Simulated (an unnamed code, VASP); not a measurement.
# Two plane-wave programs on BeCd3S2

```
Be Cd S
1.0
     3.64457    0.00000    0.00000
     0.00000    3.64457    0.00000
     0.00000    0.00000    8.17424
Be Cd S
1 3 2
Cartesian
  1.8223 1.8223 0.0000
  1.8223 0.0000 3.1566
  0.0000 1.8223 5.0176
  0.0000 0.0000 0.0000
  1.8223 0.0000 6.0038
  0.0000 1.8223 2.1704
```

Change from the starting cell: species swapped into the Hf2SiAs3 type (P-4m2, No. 115).

Alike in both runs: task relaxation of cell and atoms; functional PBE; k mesh 6 × 6 × 2; occupations gaussian, width 0.1 eV; no spin polarisation.

```csv
,VASP,unnamed code
version,VASP 6.6.1,unnamed code
potentials or method,"VASP PAW PBE potentials, release 64 (Be, Cd, S), cutoff 600 eV","scalar-relativistic, plane waves, PAW"
valence electrons in the cell,50,74
```

The unnamed code gave:

```
gap on the k mesh at the Fermi level, each at its own relaxed structure (eV) : none
relaxed volume (Å³/atom)                                                     : 21.16
relaxed length of the cell vector where the two differ most in proportion (Å)              : 9.016
```

Q: Which values does VASP return?

A: gap on the k mesh at the Fermi level, each at its own relaxed structure (eV): none; relaxed volume (Å³/atom): 21.28; relaxed length of the cell vector where the two differ most in proportion (Å): 9.059.

A gap of «none» marks a metal or a gap that the smearing closes. VASP's potentials hold 50 valence electrons a cell and the unnamed code's 74, so a difference there can come from the potentials and not from the codes.

The k mesh is coarse, so the values compare programs but aren't converged. Noted on VASP's run: the volume moved by over 15 %.

How long it took:

|  | VASP | unnamed code |
| --- | --- | --- |
| wall time | not given | 76 s |
| run on | 1 core | 1 thread |
| processor | Intel Xeon Platinum 8488C (Sapphire Rapids) | Arm Neoverse V1 |
| launch command | `mpirun -np 1 vasp_std > vasp.out` | `dft run input.yaml --threads 1 --pin off --max-ram 2560MiB --backend cpu --events-out ev --progress --plain --runs-dir out` |

Each time is that of a single run on a shared host, so it is rough. The unnamed code's time covers its whole relaxation, of 7 steps. The unnamed code was a development build. These times show the scale of the cost.
